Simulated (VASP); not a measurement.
An input for VASP 6.6.1 (Mg2ZnO3):

Contents of INCAR:

```
SYSTEM = Mg2ZnO3
PREC = Accurate
ENCUT = 600
EDIFF = 1E-6
ISMEAR = -1
SIGMA = 0.05
LREAL = .FALSE.
LASPH = .TRUE.
NELM = 120
ALGO = Normal
ISIF = 2
LWAVE = .FALSE.
LCHARG = .FALSE.
GGA = PS
NBANDS = 26
GGA_COMPAT = .FALSE.
```

The input KPOINTS:

```
regular mesh
0
G
  8 8 8
  0 0 0
```

The input POSCAR:

```
Mg2ZnO3
1.0
   -1.4983816722      2.1145795718      4.4838895917
    1.4980302435     -2.1145890647      4.4837695908
    1.4983786228      2.1145866651     -4.4838876291
Mg Zn O
2 1 3
Direct
    0.6522151053      0.6657165384     -0.0118428566
    0.3212537461      0.3346931756     -0.0118838053
   -0.0132643899      0.0002017118     -0.0118645300
    0.4867361651      0.0002064107      0.4881386819
    0.1570077494      0.6704327824      0.4880912116
    0.8164639982      0.3299815073      0.4881873796
```

Potentials or basis: VASP PAW PBE potentials, release 64 (Mg, Zn, O).

The run is started by

```bash
$ cat potpaw_PBE.64/Mg/POTCAR potpaw_PBE.64/Zn/POTCAR potpaw_PBE.64/O/POTCAR > POTCAR
$ mpirun -np 1 vasp_std > vasp.out
```

Q: How does this run end?

A: The run stopped without a result. It printed:

OUTCAR:

```text
SYSTEM = Mg2ZnO3
   PREC = Accurate
   ENCUT = 600
   EDIFF = 1E-6
   ISMEAR = -1
   LREAL = .FALSE.
   LASPH = .TRUE.
   NELM = 120
   ISIF = 2
   GGA = PS
[... 57 lines left out ...]
|     E        R     R  R     R  O     O  R     R     ###     ###     ###     |
|     EEEEE    RRRRRR   RRRRRR   O     O  RRRRRR       #       #       #      |
|     E        R   R    R   R    O     O  R   R                               |
|     E        R    R   R    R   O     O  R    R      ###     ###     ###     |
|     EEEEEEE  R     R  R     R  OOOOOOO  R     R     ###     ###     ###     |
|                                                                             |
|     VERY BAD NEWS! internal error in subroutine POSMAP: symmetry            |
|     equivalent atom not found, you might try decreasing or increasing       |
|     SYMPREC by an order of magnitude. 5                                     |
|                                                                             |
|       ---->  I REFUSE TO CONTINUE WITH THIS SICK JOB ... BYE!!! <----       |
|                                                                             |
 -----------------------------------------------------------------------------
```

On the terminal:

```text
POSCAR found type information on POSCAR MgZnO
 POSCAR found :  3 types and       6 ions
[... 27 lines left out ...]

1
```

Timing: the PBEsol single point behind this (6 atoms in its input) lasted 1.2 s of wall time on one MPI rank of virtual AMD Turin. The host was shared, so the time is rough.
